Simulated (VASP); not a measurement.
# Ir (Fm-3m) in VASP: a series of runs

Ir is run at these levels: PBE; tasks: relaxation of cell and atoms, single point.

Program: VASP 6.6.1. These are calculated values, not measurements. Logs are shortened: lines on timing, memory, paths and dates and some standing lists are left out, and cuts for length are marked.

### Step 1. The cell of the first run

Symmetry: Fm-3m, No. 225, cubic system. The conventional cell has a = 3.876 Å, b = 3.876 Å, c = 3.876 Å, α = 90.00°, β = 90.00°, γ = 90.00°. Ir (site symmetry m-3m) has 12 Ir at 2.74 Å within 3.6 Å.

### Step 2. Relaxation of cell and atoms, PBE

The input, INCAR:

```
SYSTEM = Ir
PREC = Accurate ; ENCUT = 500
EDIFF = 1E-7 ; ISMEAR = 0
SIGMA = 0.1 ; LREAL = .FALSE.
LASPH = .TRUE. ; NELM = 120
ALGO = Normal ; ISIF = 3
LWAVE = .FALSE. ; LCHARG = .FALSE.
GGA = PE ; IBRION = 2
NSW = 100 ; EDIFFG = -0.002
GGA_COMPAT = .FALSE. ; NELMIN = 4
```

The input, KPOINTS:

```
regular mesh
0
G
  18 18 18
  0 0 0
```

The input, POSCAR:

```
Ir
1.0
    0.0000000000      1.9378957072      1.9378957072
    1.9378957072      0.0000000000      1.9378957072
    1.9378957072      1.9378957072      0.0000000000
Ir
1
Direct
    0.0000000000      0.0000000000      0.0000000000
```

Potentials or basis: VASP PAW PBE potentials, release 64 (Ir).

On the command line:

```
$ cat potpaw_PBE.64/Ir/POTCAR > POTCAR
$ mpirun -np 1 vasp_std > vasp.out
```

OUTCAR:

```text
SYSTEM = Ir
   PREC = Accurate
   ENCUT = 500
   EDIFF = 1E-7
   ISMEAR = 0
   LREAL = .FALSE.
   LASPH = .TRUE.
   NELM = 120
   ISIF = 3
   GGA = PE
   IBRION = 2
   NSW = 100
   EDIFFG = -0.002
   NELMIN = 4

 ion  position               nearest neighbor table
   1  0.000  0.000  0.000-

  LATTYP: Found a face centered cubic cell.
 ALAT       =     3.8757914144

  Lattice vectors:

 A1 = (   0.0000000000,   1.9378957072,   1.9378957072)
 A2 = (   1.9378957072,   0.0000000000,   1.9378957072)
 A3 = (   1.9378957072,   1.9378957072,   0.0000000000)

Analysis of symmetry for initial positions (statically):
=====================================================================
 Subroutine PRICEL returns:
 Original cell was already a primitive cell.

 Routine SETGRP: Setting up the symmetry group for a
 face centered cubic supercell.

 Subroutine GETGRP returns: Found 48 space group operations
 (whereof 48 operations were pure point group operations)
 out of a pool of 48 trial point group operations.

The static configuration has the point symmetry O_h .

Analysis of symmetry for dynamics (positions and initial velocities):
=====================================================================
 Subroutine PRICEL returns:
 Original cell was already a primitive cell.

 Routine SETGRP: Setting up the symmetry group for a
 face centered cubic supercell.

 Subroutine GETGRP returns: Found 48 space group operations
 (whereof 48 operations were pure point group operations)
 out of a pool of 48 trial point group operations.

The dynamic configuration has the point symmetry O_h .

 Subroutine INISYM returns: Found 48 space group operations
 (whereof 48 operations are pure point group operations),
 and found     1 'primitive' translations

----------------------------------------------------------------------------------------

                                     Primitive cell

  volume of cell :      14.5553

  direct lattice vectors                    reciprocal lattice vectors
     0.000000000  1.937895707  1.937895707    -0.258011821  0.258011821  0.258011821
     1.937895707  0.000000000  1.937895707     0.258011821 -0.258011821  0.258011821
     1.937895707  1.937895707  0.000000000     0.258011821  0.258011821 -0.258011821

  length of vectors
     2.740598392  2.740598392  2.740598392     0.446889583  0.446889583  0.446889583

  position of ions in fractional coordinates (direct lattice)
     0.000000000  0.000000000  0.000000000

  ion indices of the primitive-cell ions
   primitive index   ion index
                 1           1

----------------------------------------------------------------------------------------

 KPOINTS: regular mesh

Automatic generation of k-mesh.
 Grid dimensions read from file:
 generate k-points for:   18   18   18

 Generating k-lattice:

  Cartesian coordinates                     Fractional coordinates (reciprocal lattice)
    -0.014333990  0.014333990  0.014333990     0.055555556  0.000000000  0.000000000
     0.014333990 -0.014333990  0.014333990     0.000000000  0.055555556  0.000000000
     0.014333990  0.014333990 -0.014333990     0.000000000  0.000000000  0.055555556

  Length of vectors
     0.024827199  0.024827199  0.024827199

  Shift w.r.t. Gamma in fractional coordinates (k-lattice)
     0.000000000  0.000000000  0.000000000

 Subroutine IBZKPT returns following result:
 ===========================================

 Found    195 irreducible k-points:

 Following reciprocal coordinates:
            Coordinates               Weight
  0.000000  0.000000  0.000000      1.000000
  0.055556  0.000000  0.000000      8.000000
  0.111111  0.000000  0.000000      8.000000
  0.166667  0.000000  0.000000      8.000000
  0.222222  0.000000  0.000000      8.000000
  0.277778  0.000000  0.000000      8.000000
[... 16 lines left out ...]
 -0.277778  0.055556  0.000000     24.000000
 -0.222222  0.055556  0.000000     24.000000
 [... further k-points ...]
   k-points           NKPTS =    195   k-points in BZ     NKDIM =    195   number of bands    NBANDS=      8
   number of dos      NEDOS =    301   number of ions     NIONS =      1
   total plane-waves  NPLWV =   8000
   dimension x,y,z NGX =    20 NGY =   20 NGZ =   20
   dimension x,y,z NGXF=    40 NGYF=   40 NGZF=   40
   ions per type =               1
   NGX,Y,Z   is equivalent  to a cutoff of  12.13, 12.13, 12.13 a.u.
   NGXF,Y,Z  is equivalent  to a cutoff of  24.26, 24.26, 24.26 a.u.
 SYSTEM =  Ir
   PREC   = accura    normal or accurate (medium, high low for compatibility)
   ISTART =      0    job   : 0-new  1-cont  2-samecut
   ICHARG =      2    charge: 1-file 2-atom 10-const
   ISPIN  =      1    spin polarized calculation?
   LNONCOLLINEAR =      F non collinear calculations
   LSORBIT =      F    spin-orbit coupling
   LASPH  =      T    aspherical Exc in radial PAW
   ENCUT  =  500.0 eV  36.75 Ry    6.06 a.u.   5.00  5.00  5.00*2*pi/ulx,y,z
   NELM   =    120;   NELMIN=  4; NELMDL= -5     # of ELM steps
   EDIFF  = 0.1E-06   stopping-criterion for ELM
   LREAL  =      F    real-space projection
   EDIFFG = -.2E-02   stopping-criterion for IOM
   NSW    =    100    number of steps for IOM
   IBRION =      2    ionic relax: 0-MD 1-quasi-New 2-CG
   NFREE  =      1    steps in history (QN), initial steepest desc. (CG)
   ISIF   =      3    stress and relaxation
   ISYM   =      2    0-nonsym 1-usesym 2-fastsym
   POTIM  = 0.5000    time-step for ionic-motion
   TEBEG  =    0.0;   TEEND  =   0.0 temperature during run
   PSTRESS=    0.0 pullay stress
   NELECT =       9.0000    total number of electrons
   NUPDOWN=      -1.0000    fix difference up-down
   EMIN   =  10.00;   EMAX   =-10.00  energy-range for DOS
   EFERMI =   0.00;   METHOD = LEGACY
   ISMEAR =     0;   SIGMA  =   0.10  broadening in eV -4-tet -1-fermi 0-gaus
   EFERMI_NEDOS =   21; number of points for ismear=-14 and -15
   IALGO  =     38    algorithm
   IMIX   =      4    mixing-type and parameters
     AMIX     =   0.40;   BMIX     =  1.00
     AMIX_MAG =   1.60;   BMIX_MAG =  1.00
  volume/ion in A,a.u.               =      14.56        98.22
  Fermi-wavevector in a.u.,A,eV,Ry     =   1.394704  2.635608 26.466029  1.945198
  Thomas-Fermi vector in A             =   2.518227
   LORBIT       =      0    0 simple, 1 ext, 2 COOP (PROOUT), +10 PAW based schemes
   GGA     = PE    functional components
   LHFCALC =     F    Hartree Fock is set to
   AEXX    =    0.0000 exact exchange contribution
   IVDW    =     0    specifies the selected vdW correction
   LEPSILON=     F    determine dielectric tensor
   LRPA    =     F    only Hartree local field effects (RPA)
 conjugate gradient relaxation of ions
 non-spin polarized calculation
 Gauss-broadening in eV      SIGMA  =   0.10
  energy-cutoff  :      500.00
  volume of cell :       14.56
 maximum number of plane-waves:       380
   NGX =  9   NGY =  9   NGZ =  9

--------------------------------------- Ionic step        1  -------------------------------------------

 number of electron       9.0000000 magnetization

 Free energy of the ion-electron system (eV)
  ---------------------------------------------------
  ext. energy  EPLUGINS =         0.00000000
  ---------------------------------------------------
  free energy    TOTEN  =        -8.85356962 eV

  energy without entropy =       -8.84816504  energy(sigma->0) =       -8.85086733

------------------------ aborting loop because EDIFF is reached ----------------------------------------

  FORCE on cell =-STRESS in cart. coord.  units (eV):
  Direction    XX          YY          ZZ          XY          YZ          ZX
  --------------------------------------------------------------------------------------
  -------------------------------------------------------------------------------------
  Total       -0.0847590     -0.0847590     -0.0847590     -0.0000000      0.0000000      0.0000000
  in kB       -9.3298570     -9.3298570     -9.3298570     -0.0000000      0.0000000      0.0000000
  external PRESSURE =      -9.3298570 kB  Pullay stress =       0.0000000 kB
[... 20 lines left out ...]
  energy  without entropy=       -8.8481650367  energy(sigma->0) =       -8.85086733

--------------------------------------- Ionic step        2  -------------------------------------------

 number of electron       9.0000000 magnetization

 E-fermi :  10.1603     XC(G=0): -13.8921

 val. band max:       10.1569688635   @ k =   0.5000   0.2222   0.1111
 cond. band min:      10.1652838493   @ k =   0.3333   0.1111   0.0556
 fundamental gap:      0.0083149857
 Fermi energy:        10.1603418920

 k-point     1 :       0.0000    0.0000    0.0000
  band No.  band energies     occupation
      1      -0.8182      2.00000
      2       6.3372      2.00000
      3       6.3372      2.00000
      4       6.3372      2.00000
      5       8.9577      2.00000
      6       8.9577      2.00000
      7      24.4842      0.00000
      8      29.9746      0.00000
[... 285 lines left out ...]
  energy  without entropy=       -8.8469535235  energy(sigma->0) =       -8.84959047

--------------------------------------- Ionic step        3  -------------------------------------------

 number of electron       9.0000000 magnetization

 Free energy of the ion-electron system (eV)
  ---------------------------------------------------
  ext. energy  EPLUGINS =         0.00000000
  ---------------------------------------------------
  free energy    TOTEN  =        -8.85368848 eV

  energy without entropy =       -8.84831321  energy(sigma->0) =       -8.85100084

 E-fermi :   9.9957     XC(G=0): -13.8354

 val. band max:        9.9930851565   @ k =   0.5000   0.2222   0.1111
 cond. band min:      10.0000728382   @ k =   0.3333   0.1111   0.0556
 fundamental gap:      0.0069876817
 Fermi energy:         9.9957199902

 k-point     1 :       0.0000    0.0000    0.0000
  band No.  band energies     occupation
      1      -0.8791      2.00000
      2       6.2294      2.00000
      3       6.2294      2.00000
      4       6.2294      2.00000
      5       8.8100      2.00000
      6       8.8100      2.00000
      7      24.3388      0.00000
      8      29.7725      0.00000
[... 281 lines left out ...]
  FREE ENERGIE OF THE ION-ELECTRON SYSTEM (eV)
  ---------------------------------------------------
  free  energy   TOTEN  =        -8.8536884782 eV

  energy  without entropy=       -8.8483132111  energy(sigma->0) =       -8.85100084

 reached required accuracy - stopping structural energy minimisation
```

Wall time 37 s (1 thread of Intel Xeon 8481C, shared host); peak memory 0.15 GiB.

What came out:

```yaml
Free_energy: -8.8537 eV
Relaxed_volume: 14.52 Å³/atom
Relaxed_cell: a = 2.738 Å, b = 2.738 Å, c = 2.738 Å, α = 60.00°, β = 60.00°, γ = 60.00°
Space_group_after_relaxing_to_0.1_Å: Fm-3m (No. 225)
Energy_gained_by_relaxing: 0.1 meV/atom
Ionic_steps: 3
Pressure_after_relaxing: 0.0 GPa
Band_gap_on_the_k_mesh: zero (an odd number of electrons rules out a gap without spin polarisation)
```

Step by step:
```csv
step,energy change (eV),largest force (eV/Å),pressure (GPa),volume (Å³)
1,0.0000,0.0000,-0.93,14.56
2,0.0013,0.0000,3.45,14.38
3,-0.0001,0.0000,0.01,14.52
```

Final structure:
```
CELL_PARAMETERS angstrom
0.00000 1.93613 1.93613
1.93613 0.00000 1.93613
1.93613 1.93613 0.00000
ATOMIC_POSITIONS crystal
Ir 0.00000 0.00000 0.00000
```

Caveat: spin-orbit coupling is left out, which moves the levels of the heavy elements.

### Step 3. Single point, PBE

The input, INCAR:

```
ALGO = Normal
EDIFF = 1E-6
ENCUT = 500
GGA = PE
GGA_COMPAT = False
ISIF = 2
ISMEAR = 0
LASPH = True
LCHARG = False
LREAL = False
LWAVE = False
NBANDS = 10
NELM = 120
PREC = Accurate
SIGMA = 0.1
```

The input, KPOINTS:

```
k-points
0
Gamma
  8 8 8
```

POSCAR is that of step 2.

Potentials or basis: VASP PAW PBE potentials, release 64 (Ir).

On the command line:

```
$ cat potpaw_PBE.64/Ir/POTCAR > POTCAR
$ mpirun -np 1 vasp_std > vasp.out
```

Wall time 4.6 s (1 thread of Intel Xeon 8481C, shared host); peak memory 0.13 GiB.

It converged, with:

```yaml
Free_energy: -8.7820 eV
Pressure: 0.4 GPa
Band_gap_on_the_k_mesh: zero (an odd number of electrons rules out a gap without spin polarisation)
```

Levels at points of the mesh, in eV from the Fermi level:
```tsv
k point	band 1	band 2	band 3	band 4	band 5	band 6	band 7	band 8	band 9
(0.00, 0.00, 0.00)	-10.87	-3.77	-3.77	-3.77	-1.19	-1.19	14.31	19.75	19.75
(0.50, 0.00, 0.00)	-7.86	-3.86	-3.86	-0.73	0.80	0.80	6.93	13.86	19.49
(0.50, 0.50, 0.00)	-7.63	-7.09	0.78	1.35	1.35	1.65	10.08	11.53	11.53
```

Caveat: spin-orbit coupling is left out, which moves the levels of the heavy elements.

The gap in the log of VASP goes by the Fermi energy; the results here count the filled bands.